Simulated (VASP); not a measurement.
Wanted: the native input for a VASP 6.6.1 run.

* Task: relaxation of cell and atoms
* Functional: PBE
* Potentials or basis: VASP PAW PBE potentials, release 64 (K_sv, Na_pv, H, Cl)
* Cutoff: 500 eV
* k mesh: 4 × 4 × 3
* Occupations: gaussian, width 0.15 eV
* Spin: no spin polarisation
* Dipole correction: no
* Further INCAR settings: ALGO = Normal; EDIFF = 1e-07; IBRION = 2; EDIFFG = -0.08; NSW = 36; ISIF = 3

The structure of KNaHCl lies in POSCAR:

```
KNaHCl
1.0
    4.5550810400      0.0000000000      0.0000000000
   -2.2775405200      3.9448158900      0.0000000000
    0.0000000000      0.0000000000      5.4845664100
K Na H Cl
1 1 1 1
Direct
    0.3333333300      0.6666666700      0.0000000000
    0.0000000000      0.0000000000      0.5505999900
    0.0000000000      0.0000000000      0.8830000200
    0.6666666700      0.3333333300      0.4463000000
```

The cell was generated, and may not be a known phase.

The input as run:

INCAR

```
PREC = Accurate
ENCUT = 500
EDIFF = 1E-7
ISMEAR = 0
SIGMA = 0.15
LREAL = F
LASPH = T
NELM = 120
ALGO = Normal
ISIF = 3
LWAVE = F
LCHARG = F
GGA = PE
IBRION = 2
NSW = 36
EDIFFG = -0.08
GGA_COMPAT = F
NELMIN = 4
```

KPOINTS

```
regular mesh
0
Gamma
  4 4 3
```

Potentials or basis: VASP PAW PBE potentials, release 64 (K_sv, Na_pv, H, Cl).

Launch:

```bash
$ cat potpaw_PBE.64/K_sv/POTCAR potpaw_PBE.64/Na_pv/POTCAR potpaw_PBE.64/H/POTCAR potpaw_PBE.64/Cl/POTCAR > POTCAR
$ mpirun -np 1 vasp_std > vasp.out
```

Results of the run:

```json
{
 "Relaxed volume": "26.47 Å³/atom",
 "Relaxed cell": "a = 4.267 Å, b = 4.267 Å, c = 6.716 Å, α = 90.00°, β = 90.00°, γ = 120.00°",
 "Space group after relaxing (to 0.1 Å)": "P3m1 (No. 156)",
 "Energy gained by relaxing": "84.0 meV/atom",
 "Ionic steps": "21",
 "Pressure after relaxing": "0.0 GPa",
 "Largest force after relaxing": "0.029 eV/Å",
 "Band gap on the k mesh": "3.50 eV (least direct gap 4.07 eV)"
}
```

Caveat: a cell axis changed by over 15 % at a fixed basis, so the end point is rough.

Run time: 5 min on 1 thread of Intel Xeon 8481C (shared host), peak memory 0.23 GiB.
